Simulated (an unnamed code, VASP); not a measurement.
# TiO2: VASP beside the unnamed code

File INCAR:

```
PREC     = Accurate       # precision mode
ENCUT    = 520            # plane-wave cutoff, eV
EDIFF    = 1E-6           # SCF threshold, eV
ISMEAR   = 0              # smearing method
SIGMA    = 0.02           # smearing width, eV
LREAL    = F              # projectors in reciprocal space
LASPH    = T              # aspherical terms in the spheres
NELM     = 120            # most SCF steps
ALGO     = Normal         # electronic algorithm
ISIF     = 2              # what is computed and relaxed
LWAVE    = F              # write WAVECAR
LCHARG   = F              # write CHGCAR
LDIPOL   = T            
IDIPOL   = 3            
DIPOL    = 0.5 0.5 0.500
GGA      = PE             # functional
IVDW     = 12             # dispersion correction
NBANDS   = 19             # bands
GGA_COMPAT= F            
NELMDL   = -8
```

The input KPOINTS:

```
regular mesh
0
Gamma
  9 9 1
```

File POSCAR:

```
TiO2
1.0
    2.9270000000      0.0000000000      0.0000000000
   -1.4635000000      2.5348563569      0.0000000000
    0.0000000000      0.0000000000     32.0000000000
Ti O
1 2
Direct
    0.0000000000      0.0000000000      0.5000000000
    0.3333333333      0.6666666667      0.5322500000
    0.6666666667      0.3333333333      0.4677500000
```

Input for the unnamed code:

```yaml
crystal:
  lattice:
    - [2.927, 0.0, 0.0]
    - [-1.4635, 2.5348563569, 0.0]
    - [0.0, 0.0, 32.0]
  atoms:
    - { symbol: Ti, position: [0.0, 0.0, 0.5] }
    - { symbol: O, position: [0.3333333333, 0.6666666667, 0.53225] }
    - { symbol: O, position: [0.6666666667, 0.3333333333, 0.46775] }
  periodic: [true, true, false]
basis:
  ecutwfc: 420
kpoints:
  mp_grid: { grid: [9, 9, 1] }
hamiltonian:
  xc: pbe
  pseudopotentials: { kind: paw, paw: { folder: soft_1 } }
  dispersion: d3bj
scf:
  occupations: { method: gaussian, width: 0.02 }
output:
  forces: true
  stress: true
  eigenvalues: true
```

Alike in both runs: task single point; functional PBE; dispersion D3(BJ); k mesh 9 × 9 × 1; occupations gaussian, width 0.02 eV; no spin polarisation.

|  | VASP | unnamed code |
| --- | --- | --- |
| version | VASP 6.6.1 | unnamed code |
| potentials or method | VASP PAW PBE potentials, release 64 (Ti_sv, O), cutoff 520 eV | scalar-relativistic, plane waves, PAW |
| valence electrons in the cell | 24 | 24 |

|  | VASP | unnamed code | unnamed code less VASP |
| --- | --- | --- | --- |
| gap on the k mesh at the Fermi level (eV) | 2.86 | 2.88 | +0.022 |
| least direct gap on the mesh (eV) | 2.86 | 2.88 | +0.016 |
| rms of the force components (eV/Å) | 0.373 | 0.402 | +0.0292 |

Atom by atom the forces differ by 0.029 eV/Å (rms over components).

Cost of the runs:

|  | VASP | unnamed code |
| --- | --- | --- |
| wall time | not given | 2.2 s |
| run on | 1 core | 1 thread |
| processor | Intel Xeon 6975P-C (Granite Rapids) | Intel Xeon 6975P-C (Granite Rapids) |
| launch command | `mpirun -np 1 vasp_std > vasp.out` | `dft run input.yaml --threads 1 --pin off --max-ram 3072MiB --backend cpu --events-out ev --progress --plain --runs-dir out` |

Each run was timed once on a host shared with other jobs, which can slow it. A run may also have computed things that aren't shown. The unnamed code was a development build.
